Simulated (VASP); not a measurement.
# GaAs (R3m) in VASP: single point with PBE

Aim: the single point of GaAs with PBE.

Everything below comes from runs of VASP 6.6.1. Logs are shortened: lines on timing, memory, paths and dates and some standing lists are left out, and cuts for length are marked.

## Step 1: The cell of the first run

It takes space group R3m (No. 160, trigonal). The conventional cell has a = 4.007 Å, b = 4.007 Å, c = 9.757 Å, α = 90.00°, β = 90.00°, γ = 120.00°. Ga (site symmetry 3m) has 4 As at 2.44 to 2.45 Å within 3.2 Å. As (site symmetry 3m) has 4 Ga at 2.44 to 2.45 Å within 3.2 Å.

## Step 2: Single point, PBE (strain along [111] -0.6%)

File INCAR:

```
SYSTEM = GaAs
  ALGO = Normal
  EDIFF = 1E-6
  ENCUT = 510
  GGA = PE
  GGA_COMPAT = .FALSE.
  ISIF = 2
  ISMEAR = -1
  LASPH = .TRUE.
  LCHARG = .FALSE.
  LREAL = .FALSE.
  LWAVE = .FALSE.
  NBANDS = 21
  NELM = 120
  PREC = Accurate
  SIGMA = 0.02
```

File KPOINTS:

```
k-points
0
G
  8 8 8
  0 0 0
```

File POSCAR:

```
GaAs
1.0
   -0.0109545957      2.8221304990      2.8221304990
    2.8221304990     -0.0109545957      2.8221304990
    2.8221304990      2.8221304990     -0.0109545957
Ga As
1 1
Direct
   -0.0002598000     -0.0002598000     -0.0002598000
    0.2502598000      0.2502598000      0.2502598000
```

Potentials or basis: VASP PAW PBE potentials, release 64 (Ga_d, As_d).

On the command line:

```bash
$ cat potpaw_PBE.64/Ga_d/POTCAR potpaw_PBE.64/As_d/POTCAR > POTCAR
$ mpirun -np 1 vasp_std > vasp.out
```

OUTCAR:

```text
SYSTEM = GaAs
   EDIFF = 1E-6
   ENCUT = 510
   GGA = PE
   ISIF = 2
   ISMEAR = -1
   LASPH = .TRUE.
   LREAL = .FALSE.
   NELM = 120
   PREC = Accurate

 ion  position               nearest neighbor table
   1  1.000  1.000  1.000-   2 2.44   2 2.45   2 2.45   2 2.45
   2  0.250  0.250  0.250-   1 2.44   1 2.45   1 2.45   1 2.45

  LATTYP: Found a trigonal (rhomboedric) cell.
 ALAT       =     3.9911102603
 COS(alpha) =     0.4961145866

  Lattice vectors:

 A1 = (  -0.0109545957,   2.8221304990,   2.8221304990)
 A2 = (   2.8221304990,  -0.0109545957,   2.8221304990)
 A3 = (   2.8221304990,   2.8221304990,  -0.0109545957)

Analysis of symmetry for initial positions (statically):
=====================================================================
 Subroutine PRICEL returns:
 Original cell was already a primitive cell.

 Routine SETGRP: Setting up the symmetry group for a
 trigonal (rhombohedral) supercell.

 Subroutine GETGRP returns: Found  6 space group operations
 (whereof  6 operations were pure point group operations)
 out of a pool of 12 trial point group operations.

The static configuration has the point symmetry C_3v.

Analysis of symmetry for dynamics (positions and initial velocities):
=====================================================================
 Subroutine PRICEL returns:
 Original cell was already a primitive cell.

 Routine SETGRP: Setting up the symmetry group for a
 trigonal (rhombohedral) supercell.

 Subroutine GETGRP returns: Found  6 space group operations
 (whereof  6 operations were pure point group operations)
 out of a pool of 12 trial point group operations.

The dynamic configuration has the point symmetry C_3v.

 Subroutine INISYM returns: Found  6 space group operations
 (whereof  6 operations are pure point group operations),
 and found     1 'primitive' translations

----------------------------------------------------------------------------------------

                                     Primitive cell

  volume of cell :      45.2150

  direct lattice vectors                    reciprocal lattice vectors
    -0.010954596  2.822130499  2.822130499    -0.176142854  0.176829248  0.176829248
     2.822130499 -0.010954596  2.822130499     0.176829248 -0.176142854  0.176829248
     2.822130499  2.822130499 -0.010954596     0.176829248  0.176829248 -0.176142854

  length of vectors
     3.991110260  3.991110260  3.991110260     0.305881465  0.305881465  0.305881465

  position of ions in fractional coordinates (direct lattice)
     0.999740200  0.999740200  0.999740200
     0.250259800  0.250259800  0.250259800

  ion indices of the primitive-cell ions
   primitive index   ion index
                 1           1
                 2           2

----------------------------------------------------------------------------------------

 KPOINTS: k-points

Automatic generation of k-mesh.
 Grid dimensions read from file:
 generate k-points for:    8    8    8

 Generating k-lattice:

  Cartesian coordinates                     Fractional coordinates (reciprocal lattice)
    -0.022017857  0.022103656  0.022103656     0.125000000 -0.000000000 -0.000000000
     0.022103656 -0.022017857  0.022103656    -0.000000000  0.125000000 -0.000000000
     0.022103656  0.022103656 -0.022017857    -0.000000000 -0.000000000  0.125000000

  Length of vectors
     0.038235183  0.038235183  0.038235183

  Shift w.r.t. Gamma in fractional coordinates (k-lattice)
     0.000000000  0.000000000  0.000000000

 Subroutine IBZKPT returns following result:
 ===========================================

 Found     65 irreducible k-points:

 Following reciprocal coordinates:
            Coordinates               Weight
  0.000000  0.000000  0.000000      1.000000
  0.125000  0.000000  0.000000      6.000000
  0.250000  0.000000  0.000000      6.000000
  0.375000  0.000000  0.000000      6.000000
  0.500000  0.000000  0.000000      3.000000
  0.125000  0.125000 -0.000000      6.000000
[... 16 lines left out ...]
  0.250000  0.125000  0.125000      6.000000
  0.375000  0.125000  0.125000      6.000000
 [... further k-points ...]
   k-points           NKPTS =     65   k-points in BZ     NKDIM =     65   number of bands    NBANDS=     21
   number of dos      NEDOS =    301   number of ions     NIONS =      2
   total plane-waves  NPLWV =  27000
   dimension x,y,z NGX =    30 NGY =   30 NGZ =   30
   dimension x,y,z NGXF=    60 NGYF=   60 NGZF=   60
   ions per type =               1   1
   NGX,Y,Z   is equivalent  to a cutoff of  12.50, 12.50, 12.50 a.u.
   NGXF,Y,Z  is equivalent  to a cutoff of  24.99, 24.99, 24.99 a.u.
 SYSTEM =  GaAs
   PREC   = accura    normal or accurate (medium, high low for compatibility)
   ISTART =      0    job   : 0-new  1-cont  2-samecut
   ICHARG =      2    charge: 1-file 2-atom 10-const
   ISPIN  =      1    spin polarized calculation?
   LNONCOLLINEAR =      F non collinear calculations
   LSORBIT =      F    spin-orbit coupling
   LASPH  =      T    aspherical Exc in radial PAW
   ENCUT  =  510.0 eV  37.48 Ry    6.12 a.u.   7.35  7.35  7.35*2*pi/ulx,y,z
   NELM   =    120;   NELMIN=  2; NELMDL= -5     # of ELM steps
   EDIFF  = 0.1E-05   stopping-criterion for ELM
   LREAL  =      F    real-space projection
   EDIFFG = 0.1E-04   stopping-criterion for IOM
   NSW    =      0    number of steps for IOM
   IBRION =     -1    ionic relax: 0-MD 1-quasi-New 2-CG
   NFREE  =      0    steps in history (QN), initial steepest desc. (CG)
   ISIF   =      2    stress and relaxation
   ISYM   =      2    0-nonsym 1-usesym 2-fastsym
   POTIM  = 0.5000    time-step for ionic-motion
   TEBEG  =    0.0;   TEEND  =   0.0 temperature during run
   PSTRESS=    0.0 pullay stress
   NELECT =      28.0000    total number of electrons
   NUPDOWN=      -1.0000    fix difference up-down
   EMIN   =  10.00;   EMAX   =-10.00  energy-range for DOS
   EFERMI =   0.00;   METHOD = LEGACY
   ISMEAR =    -1;   SIGMA  =   0.02  broadening in eV -4-tet -1-fermi 0-gaus
   EFERMI_NEDOS =   21; number of points for ismear=-14 and -15
   IALGO  =     38    algorithm
   IMIX   =      4    mixing-type and parameters
     AMIX     =   0.40;   BMIX     =  1.00
     AMIX_MAG =   1.60;   BMIX_MAG =  1.00
  volume/ion in A,a.u.               =      22.61       152.56
  Fermi-wavevector in a.u.,A,eV,Ry     =   1.395404  2.636931 26.492617  1.947152
  Thomas-Fermi vector in A             =   2.518859
   LORBIT       =      0    0 simple, 1 ext, 2 COOP (PROOUT), +10 PAW based schemes
   GGA     = PE    functional components
   LHFCALC =     F    Hartree Fock is set to
   AEXX    =    0.0000 exact exchange contribution
   IVDW    =     0    specifies the selected vdW correction
   LEPSILON=     F    determine dielectric tensor
   LRPA    =     F    only Hartree local field effects (RPA)
 non-spin polarized calculation
  energy-cutoff  :      510.00
  volume of cell :       45.22
 maximum number of plane-waves:      1241
 NGX is ok and might be reduce to    30
   NGX = 15   NGY = 15   NGZ = 15

 number of electron      28.0000010 magnetization

 Free energy of the ion-electron system (eV)
  ---------------------------------------------------
  ext. energy  EPLUGINS =         0.00000000
  ---------------------------------------------------
  free energy    TOTEN  =        -8.26171409 eV

  energy without entropy =       -8.26171407  energy(sigma->0) =       -8.26171408

 E-fermi :   3.3970     XC(G=0):  -9.9129

 val. band max:        3.1540391520   @ k =   0.0000   0.0000   0.0000
 cond. band min:       3.6357206663   @ k =   0.0000   0.0000   0.0000
 fundamental gap:      0.4816815144
 Fermi energy:         3.3969543267

 k-point     1 :       0.0000    0.0000    0.0000
  band No.  band energies     occupation
      1     -32.0019      2.00000
      2     -32.0019      2.00000
      3     -32.0010      2.00000
      4     -31.9913      2.00000
      5     -31.9913      2.00000
      6     -11.6741      2.00000
[... 13 lines left out ...]
     20      13.3195      0.00000
     21      13.3195      0.00000

 k-point     2 :       0.1250    0.0000    0.0000
  band No.  band energies     occupation
      1     -32.0018      2.00000
      2     -32.0017      2.00000
      3     -32.0009      2.00000
      4     -31.9913      2.00000
      5     -31.9912      2.00000
      6     -11.6875      2.00000
[... 13 lines left out ...]
     20      12.4315      0.00000
     21      12.4605      0.00000

 k-point     3 :       0.2500    0.0000    0.0000
  band No.  band energies     occupation
      1     -32.0017      2.00000
      2     -32.0014      2.00000
      3     -32.0006      2.00000
      4     -31.9912      2.00000
      5     -31.9912      2.00000
      6     -11.7170      2.00000
[... 13 lines left out ...]
     20      12.1666      0.00000
     21      12.2347      0.00000

 k-point     4 :       0.3750    0.0000    0.0000
  band No.  band energies     occupation
      1     -32.0017      2.00000
      2     -32.0011      2.00000
      3     -32.0003      2.00000
      4     -31.9912      2.00000
      5     -31.9911      2.00000
      6     -11.7433      2.00000
[... 13 lines left out ...]
     20      13.3155      0.00000
     21      13.4170      0.00000

 k-point     5 :       0.5000    0.0000    0.0000
  band No.  band energies     occupation
      1     -32.0016      2.00000
      2     -32.0009      2.00000
      3     -32.0002      2.00000
      4     -31.9912      2.00000
      5     -31.9910      2.00000
      6     -11.7534      2.00000
[... 13 lines left out ...]
     20      14.9805      0.00000
     21      15.0977      0.00000
[... 382 lines left out ...]
     20      16.4313      0.00000
     21      16.5904      0.00000

 k-point    22 :       0.1250    0.1250    0.1250
  band No.  band energies     occupation
      1     -32.0017      2.00000
      2     -32.0017      2.00000
      3     -32.0010      2.00000
      4     -31.9912      2.00000
      5     -31.9912      2.00000
      6     -11.6880      2.00000
[... 13 lines left out ...]
     20      12.4250      0.00000
     21      12.4250      0.00000

 k-point    23 :       0.2500    0.1250    0.1250
  band No.  band energies     occupation
      1     -32.0016      2.00000
      2     -32.0016      2.00000
      3     -32.0008      2.00000
      4     -31.9913      2.00000
      5     -31.9911      2.00000
      6     -11.7071      2.00000
[... 13 lines left out ...]
     20      12.3871      0.00000
     21      12.9085      0.00000

 k-point    24 :       0.3750    0.1250    0.1250
  band No.  band energies     occupation
      1     -32.0016      2.00000
      2     -32.0013      2.00000
      3     -32.0005      2.00000
      4     -31.9913      2.00000
      5     -31.9910      2.00000
      6     -11.7333      2.00000
[... 13 lines left out ...]
     20      12.9288      0.00000
     21      14.2835      0.00000

 [... further k-points ...]
[... 5 lines left out ...]
  --------------------------------------------------------------------------------------
  -------------------------------------------------------------------------------------
  Total        0.8911629      0.8911629      0.8911629      0.0623743      0.0623743      0.0623743
  in kB       31.5780313     31.5780313     31.5780313      2.2102102      2.2102102      2.2102102
  external PRESSURE =      31.5780313 kB  Pullay stress =       0.0000000 kB

 VOLUME and BASIS-vectors are now :
 -----------------------------------------------------------------------------
  energy-cutoff  :      510.00
  volume of cell :       45.22
      direct lattice vectors                 reciprocal lattice vectors
    -0.010954596  2.822130499  2.822130499    -0.176142854  0.176829248  0.176829248
     2.822130499 -0.010954596  2.822130499     0.176829248 -0.176142854  0.176829248
     2.822130499  2.822130499 -0.010954596     0.176829248  0.176829248 -0.176142854

 POSITION                                       TOTAL-FORCE (eV/Angst)
 -----------------------------------------------------------------------------------
      5.63184      5.63184      5.63184        -0.002693     -0.002693     -0.002693
      1.40979      1.40979      1.40979         0.002693      0.002693      0.002693
 -----------------------------------------------------------------------------------
    total drift:                               -0.000285     -0.000285     -0.000285

  FREE ENERGIE OF THE ION-ELECTRON SYSTEM (eV)
  ---------------------------------------------------
  free  energy   TOTEN  =        -8.2617140862 eV

  energy  without entropy=       -8.2617140727  energy(sigma->0) =       -8.26171408
```

Wall time 58 s (1 thread of AMD EPYC 7R43 (Zen 3), shared host); peak memory 0.17 GiB.

What came out:

| Item | Value |
| --- | --- |
| Free energy | -8.2617 eV |
| Pressure | 3.2 GPa |
| Largest force | 0.005 eV/Å |
| Band gap on the k mesh | 0.48 eV |

Forces in eV/Å, atoms in the order of the input:
```
Ga  -0.003 -0.003 -0.003
As   0.003  0.003  0.003
```

Stress tensor (GPa, compression positive):
```
3.16 0.22 0.22
0.22 3.16 0.22
0.22 0.22 3.16
```

Caveat: the cell differs from its parent crystal (strain along [111] -0.6%); the cell stands under pressure; semilocal functionals underestimate gaps, and a narrow one can read as zero. A k mesh can miss the band edges.
